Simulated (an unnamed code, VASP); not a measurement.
**One calculation of Be, two programs**

```
Be
1.0
     2.23257    0.00000    0.00000
    -1.11629    1.93347    0.00000
     0.00000    0.00000    3.52916
Be
2
Direct
  0.33333 0.66667 0.25000
  0.66667 0.33333 0.75000
```

Change from the starting cell: mode 4 frozen in at +0.000 Å, equal normal strain along x, y and z +0.0083.

Alike in both runs: task single point; functional PBE; dispersion D3(BJ); k mesh 24 × 24 × 12; occupations gaussian, width 0.15 eV; no spin polarisation.

```csv
,VASP,unnamed code
version,VASP 6.6.1,unnamed code
potentials or method,"VASP PAW PBE potentials, release 64 (Be)","scalar-relativistic, plane waves, PAW"
plane-wave cutoff (eV),520,520
valence electrons in the cell,4,4
```

|  | VASP | unnamed code | unnamed code less VASP |
| --- | --- | --- | --- |
| gap on the k mesh at the Fermi level (eV) | none | none | - |
| pressure (GPa) | -3.0 | -3.2 | -0.18 |
| traceless stress, the component that is largest in VASP (GPa) | -0.81 | -0.84 | -0.024 |

A gap of «none» marks a metal or a gap that the smearing closes.

How long it took:

- unnamed code: 3.3 s of wall time on 1 thread of an Arm Neoverse V1, started by `dft run input.yaml --threads 1 --pin off --max-ram 2048MiB --backend cpu --events-out ev --progress --plain --runs-dir out`.

Each run was timed once on a host shared with other jobs, which can slow it. A time includes anything else that the run computed. The unnamed code was a development build.
